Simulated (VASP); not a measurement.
# Hf2ZrC3 (P-6m2) in VASP: single point with PBE

Aim: the single point of Hf2ZrC3 with PBE.

Everything below comes from runs of VASP 6.6.1. Logs are shortened: lines on timing, memory, paths and dates and some standing lists are left out, and cuts for length are marked.

### Step 1. The cell of the first run

The structure is hexagonal, space group P-6m2 (No. 187). Conventional cell: a = 3.987 Å, b = 3.987 Å, c = 7.743 Å, α = 90.00°, β = 90.00°, γ = 120.00°. Within 4.4 Å of Zr (site symmetry -6m2) lie 6 Hf at 3.23 Å and 6 Zr at 3.99 Å and 12 C at 4.37 Å. Hf (site symmetry 3m) has 3 C at 2.18 Å within 2.9 Å. Within 1.9 Å of C (site symmetry mm2) lie 2 C at 1.45 Å.

The cell was generated, and may not be a known phase.

### Step 2. Single point, PBE

Input file INCAR:

```
SYSTEM = Hf2ZrC3
PREC     = Accurate       ! precision mode
ENCUT    = 600            ! plane-wave cutoff, eV
EDIFF    = 1E-6           ! SCF threshold, eV
ISMEAR   = 0              ! smearing method
SIGMA    = 0.2            ! smearing width, eV
LREAL    = .False.        ! projectors in reciprocal space
LASPH    = .True.         ! aspherical terms in the spheres
NELM     = 120            ! most SCF steps
ALGO     = Normal         ! electronic algorithm
ISIF     = 2              ! what is computed and relaxed
LWAVE    = .False.        ! write WAVECAR
LCHARG   = .False.        ! write CHGCAR
GGA      = PE             ! functional
NBANDS   = 31             ! bands
GGA_COMPAT= .False.
```

Input file KPOINTS:

```
Automatic mesh
0
Gamma
  5 5 2
  0 0 0
```

Input file POSCAR:

```
Hf2ZrC3
1.0
    3.9873888637      0.0000000000      0.0000000000
   -1.9936944318      3.4531800507      0.0000000000
    0.0000000000      0.0000000000      7.7428817254
Zr Hf C
1 2 3
Direct
    0.3333333333      0.6666666667      0.0000000000
    0.6666666667      0.3333333333      0.2917429415
    0.6666666667      0.3333333333      0.7082570585
    0.8787892934      0.1212107066      0.5000000000
    0.8787892934      0.7575785868      0.5000000000
    0.2424214132      0.1212107066      0.5000000000
```

Potentials or basis: VASP PAW PBE potentials, release 64 (Zr_sv, Hf_pv, C).

The run is started by

```sh
> cat potpaw_PBE.64/Zr_sv/POTCAR potpaw_PBE.64/Hf_pv/POTCAR potpaw_PBE.64/C/POTCAR > POTCAR
> mpirun -np 1 vasp_std > vasp.out
```

OUTCAR:

```text
SYSTEM = Hf2ZrC3
   PREC = Accurate
   ENCUT = 600
   EDIFF = 1E-6
   ISMEAR = 0
   LREAL = .False.
   LASPH = .True.
   NELM = 120
   ISIF = 2
   GGA = PE

 ion  position               nearest neighbor table
   1  0.333  0.667  0.000-   2 3.23   3 3.23   2 3.23   3 3.23   2 3.23   3 3.23
   2  0.667  0.333  0.292-   4 2.18   5 2.18   6 2.18   3 3.23   1 3.23   1 3.23   1 3.23
   3  0.667  0.333  0.708-   4 2.18   5 2.18   6 2.18   2 3.23   1 3.23   1 3.23   1 3.23
   4  0.879  0.121  0.500-   5 1.45   6 1.45   2 2.18   3 2.18
   5  0.879  0.758  0.500-   4 1.45   6 1.45   2 2.18   3 2.18
   6  0.242  0.121  0.500-   5 1.45   4 1.45   2 2.18   3 2.18

  LATTYP: Found a hexagonal cell.
 ALAT       =     3.9873888637
 C/A-ratio  =     1.9418426419

  Lattice vectors:

 A1 = (   3.9873888637,   0.0000000000,   0.0000000000)
 A2 = (  -1.9936944318,   3.4531800507,   0.0000000000)
 A3 = (   0.0000000000,   0.0000000000,   7.7428817254)

Analysis of symmetry for initial positions (statically):
=====================================================================
 Subroutine PRICEL returns:
 Original cell was already a primitive cell.

 Routine SETGRP: Setting up the symmetry group for a
 hexagonal supercell.

 Subroutine GETGRP returns: Found 12 space group operations
 (whereof 12 operations were pure point group operations)
 out of a pool of 24 trial point group operations.

The static configuration has the point symmetry D_3h.

Analysis of symmetry for dynamics (positions and initial velocities):
=====================================================================
 Subroutine PRICEL returns:
 Original cell was already a primitive cell.

 Routine SETGRP: Setting up the symmetry group for a
 hexagonal supercell.

 Subroutine GETGRP returns: Found 12 space group operations
 (whereof 12 operations were pure point group operations)
 out of a pool of 24 trial point group operations.

The dynamic configuration has the point symmetry D_3h.

 Subroutine INISYM returns: Found 12 space group operations
 (whereof 12 operations are pure point group operations),
 and found     1 'primitive' translations

----------------------------------------------------------------------------------------

                                     Primitive cell

  volume of cell :     106.6131

  direct lattice vectors                    reciprocal lattice vectors
     3.987388864  0.000000000  0.000000000     0.250790689  0.144794072  0.000000000
    -1.993694432  3.453180051  0.000000000     0.000000000  0.289588143  0.000000000
     0.000000000  0.000000000  7.742881725     0.000000000  0.000000000  0.129150881

  length of vectors
     3.987388864  3.987388864  7.742881725     0.289588143  0.289588143  0.129150881

  position of ions in fractional coordinates (direct lattice)
     0.333333333  0.666666667  0.000000000
     0.666666667  0.333333333  0.291742941
     0.666666667  0.333333333  0.708257059
     0.878789293  0.121210707  0.500000000
     0.878789293  0.757578587  0.500000000
     0.242421413  0.121210707  0.500000000

  ion indices of the primitive-cell ions
   primitive index   ion index
                 1           1
                 2           2
                 3           3
                 4           4
                 5           5
                 6           6

----------------------------------------------------------------------------------------

 KPOINTS: Automatic mesh

Automatic generation of k-mesh.
 Grid dimensions read from file:
 generate k-points for:    5    5    2

 Generating k-lattice:

  Cartesian coordinates                     Fractional coordinates (reciprocal lattice)
     0.050158138  0.028958814  0.000000000     0.200000000 -0.000000000  0.000000000
     0.000000000  0.057917629  0.000000000     0.000000000  0.200000000  0.000000000
     0.000000000  0.000000000  0.064575441     0.000000000  0.000000000  0.500000000

  Length of vectors
     0.057917629  0.057917629  0.064575441

  Shift w.r.t. Gamma in fractional coordinates (k-lattice)
     0.000000000  0.000000000  0.000000000

 Subroutine IBZKPT returns following result:
 ===========================================

 Found     10 irreducible k-points:

 Following reciprocal coordinates:
            Coordinates               Weight
  0.000000  0.000000  0.000000      1.000000
  0.200000  0.000000  0.000000      6.000000
  0.400000 -0.000000  0.000000      6.000000
  0.200000  0.200000  0.000000      6.000000
  0.400000  0.200000  0.000000      6.000000
  0.000000  0.000000  0.500000      1.000000
  0.200000  0.000000  0.500000      6.000000
  0.400000 -0.000000  0.500000      6.000000
  0.200000  0.200000  0.500000      6.000000
  0.400000  0.200000  0.500000      6.000000
   k-points           NKPTS =     10   k-points in BZ     NKDIM =     10   number of bands    NBANDS=     31
   number of dos      NEDOS =    301   number of ions     NIONS =      6
   total plane-waves  NPLWV =  65536
   dimension x,y,z NGX =    32 NGY =   32 NGZ =   64
   dimension x,y,z NGXF=    64 NGYF=   64 NGZF=  128
   ions per type =               1   2   3
   NGX,Y,Z   is equivalent  to a cutoff of  13.34, 13.34, 13.74 a.u.
   NGXF,Y,Z  is equivalent  to a cutoff of  26.68, 26.68, 27.48 a.u.
 SYSTEM =  Hf2ZrC3
   PREC   = accura    normal or accurate (medium, high low for compatibility)
   ISTART =      0    job   : 0-new  1-cont  2-samecut
   ICHARG =      2    charge: 1-file 2-atom 10-const
   ISPIN  =      1    spin polarized calculation?
   LNONCOLLINEAR =      F non collinear calculations
   LSORBIT =      F    spin-orbit coupling
   LASPH  =      T    aspherical Exc in radial PAW
   ENCUT  =  600.0 eV  44.10 Ry    6.64 a.u.   7.96  7.96 15.46*2*pi/ulx,y,z
   NELM   =    120;   NELMIN=  2; NELMDL= -5     # of ELM steps
   EDIFF  = 0.1E-05   stopping-criterion for ELM
   LREAL  =      F    real-space projection
   EDIFFG = 0.1E-04   stopping-criterion for IOM
   NSW    =      0    number of steps for IOM
   IBRION =     -1    ionic relax: 0-MD 1-quasi-New 2-CG
   NFREE  =      0    steps in history (QN), initial steepest desc. (CG)
   ISIF   =      2    stress and relaxation
   ISYM   =      2    0-nonsym 1-usesym 2-fastsym
   POTIM  = 0.5000    time-step for ionic-motion
   TEBEG  =    0.0;   TEEND  =   0.0 temperature during run
   PSTRESS=    0.0 pullay stress
   NELECT =      44.0000    total number of electrons
   NUPDOWN=      -1.0000    fix difference up-down
   EMIN   =  10.00;   EMAX   =-10.00  energy-range for DOS
   EFERMI =   0.00;   METHOD = LEGACY
   ISMEAR =     0;   SIGMA  =   0.20  broadening in eV -4-tet -1-fermi 0-gaus
   EFERMI_NEDOS =   21; number of points for ismear=-14 and -15
   IALGO  =     38    algorithm
   IMIX   =      4    mixing-type and parameters
     AMIX     =   0.40;   BMIX     =  1.00
     AMIX_MAG =   1.60;   BMIX_MAG =  1.00
  volume/ion in A,a.u.               =      17.77       119.91
  Fermi-wavevector in a.u.,A,eV,Ry     =   1.218865  2.303321 20.213246  1.485632
  Thomas-Fermi vector in A             =   2.354137
   LORBIT       =      0    0 simple, 1 ext, 2 COOP (PROOUT), +10 PAW based schemes
   GGA     = PE    functional components
   LHFCALC =     F    Hartree Fock is set to
   AEXX    =    0.0000 exact exchange contribution
   IVDW    =     0    specifies the selected vdW correction
   LEPSILON=     F    determine dielectric tensor
   LRPA    =     F    only Hartree local field effects (RPA)
 non-spin polarized calculation
 Gauss-broadening in eV      SIGMA  =   0.20
  energy-cutoff  :      600.00
  volume of cell :      106.61
 maximum number of plane-waves:      3576
 NGX is ok and might be reduce to    32

 number of electron      44.0000001 magnetization

 Free energy of the ion-electron system (eV)
  ---------------------------------------------------
  ext. energy  EPLUGINS =         0.00000000
  ---------------------------------------------------
  free energy    TOTEN  =       -50.97228289 eV

  energy without entropy =      -50.89311836  energy(sigma->0) =      -50.93270063

 E-fermi :   4.6018     XC(G=0): -10.3909

 val. band max:        4.6011324121   @ k =   0.0000   0.0000   0.0000
 cond. band min:       4.6637262230   @ k =   0.2000   0.2000   0.0000
 fundamental gap:      0.0625938108
 Fermi energy:         4.6017883210

 k-point     1 :       0.0000    0.0000    0.0000
  band No.  band energies     occupation
      1     -44.5765      2.00000
      2     -25.8840      2.00000
      3     -25.8607      2.00000
      4     -25.8607      2.00000
      5     -25.8284      2.00000
      6     -25.8284      2.00000
[... 23 lines left out ...]
     30       7.2542      0.00000
     31       7.2542      0.00000

 k-point     2 :       0.2000    0.0000    0.0000
  band No.  band energies     occupation
      1     -44.5749      2.00000
      2     -25.8894      2.00000
      3     -25.8742      2.00000
      4     -25.8666      2.00000
      5     -25.8502      2.00000
      6     -25.8333      2.00000
[... 23 lines left out ...]
     30       7.7555      0.00000
     31       7.9404      0.00000

 k-point     3 :       0.4000   -0.0000    0.0000
  band No.  band energies     occupation
      1     -44.5722      2.00000
      2     -25.9194      2.00000
      3     -25.8851      2.00000
      4     -25.8761      2.00000
      5     -25.8743      2.00000
      6     -25.8413      2.00000
[... 23 lines left out ...]
     30       7.8549      0.00000
     31       8.2380      0.00000

 k-point     4 :       0.2000    0.2000    0.0000
  band No.  band energies     occupation
      1     -44.5727      2.00000
      2     -25.9082      2.00000
      3     -25.8798      2.00000
      4     -25.8742      2.00000
      5     -25.8727      2.00000
      6     -25.8455      2.00000
[... 159 lines left out ...]
     30       7.8225      0.00000
     31       7.8464      0.00000

 k-point     9 :       0.2000    0.2000    0.5000
  band No.  band energies     occupation
      1     -44.5727      2.00000
      2     -25.9095      2.00000
      3     -25.8791      2.00000
      4     -25.8699      2.00000
      5     -25.8695      2.00000
      6     -25.8468      2.00000
[... 23 lines left out ...]
     30       7.5423      0.00000
     31       8.3497      0.00000

 k-point    10 :       0.4000    0.2000    0.5000
  band No.  band energies     occupation
      1     -44.5714      2.00000
      2     -25.9214      2.00000
      3     -25.8907      2.00000
      4     -25.8801      2.00000
      5     -25.8637      2.00000
      6     -25.8565      2.00000
[... 23 lines left out ...]
     30       7.8177      0.00000
     31       7.9377      0.00000

------------------------ aborting loop because EDIFF is reached ----------------------------------------

  FORCE on cell =-STRESS in cart. coord.  units (eV):
  Direction    XX          YY          ZZ          XY          YZ          ZX
  --------------------------------------------------------------------------------------
  -------------------------------------------------------------------------------------
  Total       -0.0559408     -0.0559408     -0.3952489     -0.0000000      0.0000000      0.0000000
  in kB       -0.8406758     -0.8406758     -5.9397860     -0.0000000      0.0000000      0.0000000
  external PRESSURE =      -2.5403792 kB  Pullay stress =       0.0000000 kB

 VOLUME and BASIS-vectors are now :
 -----------------------------------------------------------------------------
  energy-cutoff  :      600.00
  volume of cell :      106.61
      direct lattice vectors                 reciprocal lattice vectors
     3.987388864  0.000000000  0.000000000     0.250790689  0.144794072  0.000000000
    -1.993694432  3.453180051  0.000000000     0.000000000  0.289588143  0.000000000
     0.000000000  0.000000000  7.742881725     0.000000000  0.000000000  0.129150881

 POSITION                                       TOTAL-FORCE (eV/Angst)
 -----------------------------------------------------------------------------------
     -0.00000      2.30212      0.00000        -0.000000      0.000000      0.000000
      1.99369      1.15106      2.25893        -0.000000      0.000000      0.088693
      1.99369      1.15106      5.48395        -0.000000      0.000000     -0.088693
      3.26242      0.41856      3.87144        -0.133569      0.077116     -0.000000
      1.99369      2.61606      3.87144        -0.000000     -0.154232     -0.000000
      0.72497      0.41856      3.87144         0.133569      0.077116     -0.000000
 -----------------------------------------------------------------------------------
    total drift:                                0.000000     -0.000000     -0.000000

  FREE ENERGIE OF THE ION-ELECTRON SYSTEM (eV)
  ---------------------------------------------------
  free  energy   TOTEN  =       -50.9722828911 eV

  energy  without entropy=      -50.8931183606  energy(sigma->0) =      -50.93270063
```

Run time: 35 s. Hardware: 1 thread of Intel Xeon 8481C, shared host; peak memory 0.26 GiB.

Results:

| Property | Result |
| --- | --- |
| Free energy | -50.9723 eV |
| Pressure | -0.3 GPa |
| Largest force | 0.154 eV/Å |
| Band gap on the k mesh | zero (bands 22 and 23 overlap by 0.01 eV) |

Forces on the atoms (eV/Å):
```
Zr   0.000  0.000  0.000
Hf   0.000  0.000  0.089
Hf   0.000  0.000 -0.089
C   -0.134  0.077  0.000
C    0.000 -0.154  0.000
C    0.134  0.077  0.000
```

Caveat: the k points lie up to 0.41 Å⁻¹ apart; spin-orbit coupling is left out, which moves the levels of the heavy elements.

The gap in the log of VASP goes by the Fermi energy; the results here count the filled bands.